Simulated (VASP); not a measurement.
# Si (Fd-3m) in VASP: relaxation of cell and atoms with PBE

Aim: the relaxation of cell and atoms of Si with PBE.

Program: VASP 6.6.1. These are calculated values, not measurements. Logs are shortened: lines on timing, memory, paths and dates and some standing lists are left out, and cuts for length are marked.

**1. The cell of the first run**

The structure is cubic, space group Fd-3m (No. 227). The conventional cell has a = 5.471 Å, b = 5.471 Å, c = 5.471 Å, α = 90.00°, β = 90.00°, γ = 90.00°. Si (site symmetry -43m) has 4 Si at 2.37 Å within 3.1 Å.

**2. Relaxation of cell and atoms, PBE**

Input file INCAR:

```
SYSTEM = Si
PREC = Accurate
ENCUT = 500
EDIFF = 1E-7
ISMEAR = -1
SIGMA = 0.02
LREAL = .FALSE.
LASPH = .TRUE.
NELM = 120
ALGO = Normal
ISIF = 3
LWAVE = .FALSE.
LCHARG = .FALSE.
GGA = PE
IBRION = 2
NSW = 60
EDIFFG = -0.005
GGA_COMPAT = .FALSE.
NELMIN = 4
```

Input file KPOINTS:

```
regular mesh
0
G
  10 10 10
  0 0 0
```

Input file POSCAR:

```
Si
1.0
    0.0000000000      2.7354715901      2.7354715901
    2.7354715901      0.0000000000      2.7354715901
    2.7354715901      2.7354715901      0.0000000000
Si
2
Direct
   -0.1250000000     -0.1250000000     -0.1250000000
    0.1250000000      0.1250000000      0.1250000000
```

Potentials or basis: VASP PAW PBE potentials, release 64 (Si).

Launch:

```
> cat potpaw_PBE.64/Si/POTCAR > POTCAR
> mpirun -np 1 vasp_std > vasp.out
```

OUTCAR:

```text
SYSTEM = Si
   PREC = Accurate
   ENCUT = 500
   EDIFF = 1E-7
   ISMEAR = -1
   LREAL = .FALSE.
   LASPH = .TRUE.
   NELM = 120
   ISIF = 3
   GGA = PE
   IBRION = 2
   NSW = 60
   EDIFFG = -0.005
   NELMIN = 4

 ion  position               nearest neighbor table
   1  0.875  0.875  0.875-   2 2.37   2 2.37   2 2.37   2 2.37
   2  0.125  0.125  0.125-   1 2.37   1 2.37   1 2.37   1 2.37

  LATTYP: Found a face centered cubic cell.
 ALAT       =     5.4709431802

  Lattice vectors:

 A1 = (   0.0000000000,   2.7354715901,   2.7354715901)
 A2 = (   2.7354715901,   0.0000000000,   2.7354715901)
 A3 = (   2.7354715901,   2.7354715901,   0.0000000000)

Analysis of symmetry for initial positions (statically):
=====================================================================
 Subroutine PRICEL returns:
 Original cell was already a primitive cell.

 Routine SETGRP: Setting up the symmetry group for a
 face centered cubic supercell.

 Subroutine GETGRP returns: Found 48 space group operations
 (whereof 12 operations were pure point group operations)
 out of a pool of 48 trial point group operations.

The static configuration has the point symmetry D_3d.
 The point group associated with its full space group is O_h .

Analysis of symmetry for dynamics (positions and initial velocities):
=====================================================================
 Subroutine PRICEL returns:
 Original cell was already a primitive cell.

 Routine SETGRP: Setting up the symmetry group for a
 face centered cubic supercell.

 Subroutine GETGRP returns: Found 48 space group operations
 (whereof 12 operations were pure point group operations)
 out of a pool of 48 trial point group operations.

The dynamic configuration has the point symmetry D_3d.
 The point group associated with its full space group is O_h .

 Subroutine INISYM returns: Found 48 space group operations
 (whereof 12 operations are pure point group operations),
 and found     1 'primitive' translations

----------------------------------------------------------------------------------------

                                     Primitive cell

  volume of cell :      40.9380

  direct lattice vectors                    reciprocal lattice vectors
     0.000000000  2.735471590  2.735471590    -0.182783839  0.182783839  0.182783839
[... 99 lines left out ...]
   EMIN   =  10.00;   EMAX   =-10.00  energy-range for DOS
   EFERMI =   0.00;   METHOD = LEGACY
   ISMEAR =    -1;   SIGMA  =   0.02  broadening in eV -4-tet -1-fermi 0-gaus
   EFERMI_NEDOS =   21; number of points for ismear=-14 and -15
   IALGO  =     38    algorithm
   IMIX   =      4    mixing-type and parameters
     AMIX     =   0.40;   BMIX     =  1.00
     AMIX_MAG =   1.60;   BMIX_MAG =  1.00
  volume/ion in A,a.u.               =      20.47       138.13
  Fermi-wavevector in a.u.,A,eV,Ry     =   0.950012  1.795263 12.279579  0.902524
  Thomas-Fermi vector in A             =   2.078349
   LORBIT       =      0    0 simple, 1 ext, 2 COOP (PROOUT), +10 PAW based schemes
   GGA     = PE    functional components
   LHFCALC =     F    Hartree Fock is set to
   AEXX    =    0.0000 exact exchange contribution
   IVDW    =     0    specifies the selected vdW correction
   LEPSILON=     F    determine dielectric tensor
   LRPA    =     F    only Hartree local field effects (RPA)
 conjugate gradient relaxation of ions
 non-spin polarized calculation
  energy-cutoff  :      500.00
  volume of cell :       40.94
 maximum number of plane-waves:      1056
   NGX = 15   NGY = 15   NGZ = 15

--------------------------------------- Ionic step        1  -------------------------------------------

 number of electron       8.0000000 magnetization

 Free energy of the ion-electron system (eV)
  ---------------------------------------------------
  ext. energy  EPLUGINS =         0.00000000
  ---------------------------------------------------
  free energy    TOTEN  =       -10.84917269 eV

  energy without entropy =      -10.84917269  energy(sigma->0) =      -10.84917269

------------------------ aborting loop because EDIFF is reached ----------------------------------------

  FORCE on cell =-STRESS in cart. coord.  units (eV):
  Direction    XX          YY          ZZ          XY          YZ          ZX
  --------------------------------------------------------------------------------------
  -------------------------------------------------------------------------------------
  Total       -0.0296510     -0.0296510     -0.0296510      0.0000000      0.0000000      0.0000000
  in kB       -1.1604423     -1.1604423     -1.1604423      0.0000000      0.0000000      0.0000000
  external PRESSURE =      -1.1604423 kB  Pullay stress =       0.0000000 kB
[... 59 lines left out ...]
--------------------------------------- Ionic step        3  -------------------------------------------

 number of electron       8.0000000 magnetization

 Free energy of the ion-electron system (eV)
  ---------------------------------------------------
  ext. energy  EPLUGINS =         0.00000000
  ---------------------------------------------------
  free energy    TOTEN  =       -10.84919378 eV

  energy without entropy =      -10.84919378  energy(sigma->0) =      -10.84919378

 E-fermi :   5.9199     XC(G=0):  -9.3278

 val. band max:        5.6178083211   @ k =   0.0000   0.0000   0.0000
 cond. band min:       6.2354235938   @ k =   0.4000   0.4000   0.0000
 fundamental gap:      0.6176152727
 Fermi energy:         5.9198908912

 k-point     1 :       0.0000    0.0000    0.0000
  band No.  band energies     occupation
      1      -6.1980      2.00000
      2       5.6178      2.00000
      3       5.6178      2.00000
      4       5.6178      2.00000
      5       8.1748      0.00000
      6       8.1748      0.00000
      7       8.1748      0.00000
      8       8.7535      0.00000
[... 243 lines left out ...]
 k-point    24 :       0.4000    0.3000    0.0000
  band No.  band energies     occupation
      1      -4.0750      2.00000
      2       0.2250      2.00000
      3       2.8239      2.00000
      4       3.2337      2.00000
      5       6.6945      0.00000
      6       7.8834      0.00000
      7      12.4738      0.00000
      8      12.6141      0.00000

 [... further k-points ...]

------------------------ aborting loop because EDIFF is reached ----------------------------------------

  FORCE on cell =-STRESS in cart. coord.  units (eV):
  Direction    XX          YY          ZZ          XY          YZ          ZX
  --------------------------------------------------------------------------------------
  -------------------------------------------------------------------------------------
  Total        0.0016691      0.0016691      0.0016691      0.0000000     -0.0000000      0.0000000
  in kB        0.0654139      0.0654139      0.0654139      0.0000000     -0.0000000      0.0000000
  external PRESSURE =       0.0654139 kB  Pullay stress =       0.0000000 kB
[... 17 lines left out ...]
  FREE ENERGIE OF THE ION-ELECTRON SYSTEM (eV)
  ---------------------------------------------------
  free  energy   TOTEN  =       -10.8491937764 eV

  energy  without entropy=      -10.8491937753  energy(sigma->0) =      -10.84919378

 reached required accuracy - stopping structural energy minimisation
```

CONTCAR:

```text
Si
   1.00000000000000
     0.0000000000000000    2.7342160613392350    2.7342160613392350
     2.7342160613392350    0.0000000000000000    2.7342160613392350
     2.7342160613392350    2.7342160613392350    0.0000000000000000
  Si
     2
Direct
     0.8750000000000000    0.8750000000000000    0.8750000000000000
     0.1250000000000000    0.1250000000000000    0.1250000000000000

  0.00000000E+00  0.00000000E+00  0.00000000E+00
  0.00000000E+00  0.00000000E+00  0.00000000E+00
```

Wall time 23 s (1 thread of Intel Xeon 8481C, shared host); peak memory 0.15 GiB.

What came out:

* Free energy: -10.8492 eV
* Relaxed volume: 20.44 Å³/atom
* Relaxed cell: a = 3.867 Å, b = 3.867 Å, c = 3.867 Å, α = 60.00°, β = 60.00°, γ = 60.00°
* Space group after relaxing (to 0.1 Å): Fd-3m (No. 227)
* Energy gained by relaxing: 0.0 meV/atom
* Ionic steps: 3
* Pressure after relaxing: 0.0 GPa
* Band gap on the k mesh: 0.62 eV (least direct gap 2.56 eV)

Final structure:
```yaml
crystal:
  lattice:
    - [0.00000, 2.73422, 2.73422]
    - [2.73422, 0.00000, 2.73422]
    - [2.73422, 2.73422, 0.00000]
  atoms:
    - { symbol: Si, position: [0.87500, 0.87500, 0.87500] }
    - { symbol: Si, position: [0.12500, 0.12500, 0.12500] }
```

Levels at points of the mesh, in eV from the valence-band top:
| k point | band 2 | band 3 | band 4 | band 5 | band 6 | band 7 |
| --- | --- | --- | --- | --- | --- | --- |
| (0.00, 0.00, 0.00) | 0.00 | 0.00 | 0.00 | 2.56 | 2.56 | 2.56 |
| (0.50, 0.00, 0.00) | -6.87 | -1.18 | -1.18 | 1.47 | 3.35 | 3.35 |
| (0.50, 0.50, 0.00) | -7.75 | -2.79 | -2.79 | 0.75 | 0.75 | 9.94 |
